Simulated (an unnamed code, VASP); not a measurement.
YB26P27 in VASP and in the unnamed code

```
Y B P
1.0
     0.00000    6.80700    6.80700
     6.80700    0.00000    6.80700
     6.80700    6.80700    0.00000
Y B P
1 26 27
Direct
  0.00000 0.00000 0.00000
  0.00000 0.00000 0.33333
  0.00000 0.00000 0.66667
  0.00000 0.33333 0.00000
  0.00000 0.33333 0.33333
  0.00000 0.33333 0.66667
  0.00000 0.66667 0.00000
  0.00000 0.66667 0.33333
  0.00000 0.66667 0.66667
  0.33333 0.00000 0.00000
  0.33333 0.00000 0.33333
  0.33333 0.00000 0.66667
  0.33333 0.33333 0.00000
  0.33333 0.33333 0.33333
  0.33333 0.33333 0.66667
  0.33333 0.66667 0.00000
  0.33333 0.66667 0.33333
  0.33333 0.66667 0.66667
  0.66667 0.00000 0.00000
  0.66667 0.00000 0.33333
  0.66667 0.00000 0.66667
  0.66667 0.33333 0.00000
  0.66667 0.33333 0.33333
  0.66667 0.33333 0.66667
  0.66667 0.66667 0.00000
  0.66667 0.66667 0.33333
  0.66667 0.66667 0.66667
  0.08333 0.08333 0.08333
  0.08333 0.08333 0.41667
  0.08333 0.08333 0.75000
  0.08333 0.41667 0.08333
  0.08333 0.41667 0.41667
  0.08333 0.41667 0.75000
  0.08333 0.75000 0.08333
  0.08333 0.75000 0.41667
  0.08333 0.75000 0.75000
  0.41667 0.08333 0.08333
  0.41667 0.08333 0.41667
  0.41667 0.08333 0.75000
  0.41667 0.41667 0.08333
  0.41667 0.41667 0.41667
  0.41667 0.41667 0.75000
  0.41667 0.75000 0.08333
  0.41667 0.75000 0.41667
  0.41667 0.75000 0.75000
  0.75000 0.08333 0.08333
  0.75000 0.08333 0.41667
  0.75000 0.08333 0.75000
  0.75000 0.41667 0.08333
  0.75000 0.41667 0.41667
  0.75000 0.41667 0.75000
  0.75000 0.75000 0.08333
  0.75000 0.75000 0.41667
  0.75000 0.75000 0.75000
```

Alike in both runs: task electric field gradients; functional PBE; k mesh 3 × 3 × 3; occupations fermi-dirac, width 0.01 eV; no spin polarisation.

|  | VASP | unnamed code |
| --- | --- | --- |
| version | VASP 6.6.1 | unnamed code |
| potentials or method | VASP PAW PBE potentials, release 64 (Y_sv, B, P) | plane-wave PAW, scalar-relativistic |
| plane-wave cutoff (eV) | 520 | 420 |
| valence electrons in the cell | 224 | 224 |

```csv
,VASP,unnamed code,unnamed code less VASP
gap on the k mesh at the Fermi level (eV),0.60,0.60,-0.005
pressure (GPa),12.2,12.5,+0.28
rms of the force components (eV/Å),2.416,2.433,+0.0167
size of Vzz on the site where it differs most (V/Å²),84.6,77.9,-6.65
```

Atom by atom the forces differ by 0.017 eV/Å (rms over components).

Run times:

|  | VASP | unnamed code |
| --- | --- | --- |
| wall time | not given | 85 s |
| run on | 1 MPI rank | 1 thread |
| processor | AMD EPYC 7R13 (Zen 3) | Arm Neoverse V1 |
| GPUs | 1 NVIDIA H100 GPU | none |
| launch command | `mpirun -np 1 vasp_std > vasp.out` | `dft run input.yaml --threads 1 --pin off --max-ram 3072MiB --backend cpu --events-out ev --progress --plain --runs-dir out` |

Each time is that of a single run on a shared host, so it is rough. A run may also have computed things that aren't shown. The unnamed code was a development build. These times show the scale of the cost.
